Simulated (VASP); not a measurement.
Wanted: the native input for a VASP 6.6.1 run.

- Task: single point
- Functional: PBEsol
- Potentials or basis: VASP PAW PBE potentials, release 64 (H, Br)
- Cutoff: 500 eV
- k mesh: 4 × 4 × 4
- Occupations: gaussian, width 0.01 eV
- Spin: no spin polarisation
- Dipole correction: no
- Further INCAR settings: ALGO = Normal; EDIFF = 1e-06; NBANDS = 16

The structure of HBr lies in POSCAR:

```
HBr
1.0
    3.0600000000     -2.7200000000      0.0000000000
    3.0600000000      2.7200000000      0.0000000000
    0.0000000000      0.0000000000      5.6140000000
H Br
2 2
Direct
    0.9250000000      0.0750000000      0.1790000000
    0.0750000000      0.9250000000      0.6790000000
    0.7500000000      0.2500000000      0.0000000000
    0.2500000000      0.7500000000      0.5000000000
```

The input as run:

INCAR

```
SYSTEM = HBr
  PREC = Accurate
  ENCUT = 500
  EDIFF = 1E-6
  ISMEAR = 0
  SIGMA = 0.01
  LREAL = .False.
  LASPH = .True.
  NELM = 120
  ALGO = Normal
  ISIF = 2
  LWAVE = .False.
  LCHARG = .False.
  GGA = PS
  NBANDS = 16
  GGA_COMPAT = .False.
```

KPOINTS

```
regular mesh
0
Gamma
  4 4 4
  0 0 0
```

Potentials or basis: VASP PAW PBE potentials, release 64 (H, Br).

Launch:

```console
$ cat potpaw_PBE.64/H/POTCAR potpaw_PBE.64/Br/POTCAR > POTCAR
$ mpirun -np 1 vasp_std > vasp.out
```

Results of the run:

```yaml
Pressure: 2.7 GPa
Largest_force: 1.829 eV/Å
Band_gap_on_the_k_mesh: 4.62 eV
```

Caveat: this functional lacks dispersion, which holds the molecules together, so the pressure and a relaxed volume are unreliable; the PAW data sets were made with another functional, which shifts forces and pressure a little.

It took 27 s on 1 thread of Intel(R) Xeon(R) Platinum 8259CL CPU @ 2.50GHz (Skylake/Cascade Lake) (shared host), peak memory 0.19 GiB.
